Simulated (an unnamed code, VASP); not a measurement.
# Hf2HS4: VASP beside the unnamed code

```
Hf S H
1.0
     7.23688    0.00000    0.00000
    -3.61844    6.26732    0.00000
     0.00000    0.00000   20.91109
Hf S H
4 8 2
Direct
  0.00000 0.00000 0.26089
  0.00000 0.50000 0.26089
  0.50000 0.00000 0.26089
  0.50000 0.50000 0.26089
  0.16667 0.33333 0.33050
  0.16667 0.83333 0.33050
  0.66667 0.33333 0.33050
  0.66667 0.83333 0.33050
  0.33333 0.16667 0.19129
  0.33333 0.66667 0.19129
  0.83333 0.16667 0.19129
  0.83333 0.66667 0.19129
  0.78842 0.66667 0.36732
  0.87824 0.66667 0.36732
```

Alike in both runs: task single point; functional PBE; dispersion D3(BJ); k mesh 6 × 6 × 1; occupations gaussian, width 0.05 eV; no spin polarisation.

```csv
,VASP,unnamed code
version,VASP 6.6.1,unnamed code
potentials or method,"VASP PAW PBE potentials, release 64 (Hf_pv, S, H)","scalar-relativistic, plane waves, PAW"
plane-wave cutoff (eV),400,420
valence electrons in the cell,90,154
```

The unnamed code gave:

```
gap on the k mesh at the Fermi level (eV) : 1.23
least direct gap on the mesh (eV)         : 1.23
rms of the force components (eV/Å)        : 1.046
```

**Question.** Estimate VASP's values.

**Answer.** gap on the k mesh at the Fermi level (eV): 1.24; least direct gap on the mesh (eV): 1.24; rms of the force components (eV/Å): 1.056.

Atom by atom the forces differ by 0.029 eV/Å (rms over components). VASP's potentials hold 90 valence electrons a cell and the unnamed code's 154, so a difference there can come from the potentials and not from the codes.

Neither program's run includes spin-orbit coupling.

How long it took:

|  | VASP | unnamed code |
| --- | --- | --- |
| wall time | not given | 100 s |
| run on | 1 core | 2 threads |
| processor | Intel Xeon 8259CL | Intel Xeon Platinum 8175M (Skylake/Cascade Lake) |
| launch command | `mpirun -np 1 vasp_std > vasp.out` | `dft run input.yaml --threads 2 --pin off --max-ram 6144MiB --backend cpu --events-out ev --progress --plain --runs-dir out` |

Each time is that of a single run on a host shared with other jobs, which can slow it. A time includes anything else that the run computed. The unnamed code was a development build. These times show the scale of the cost.
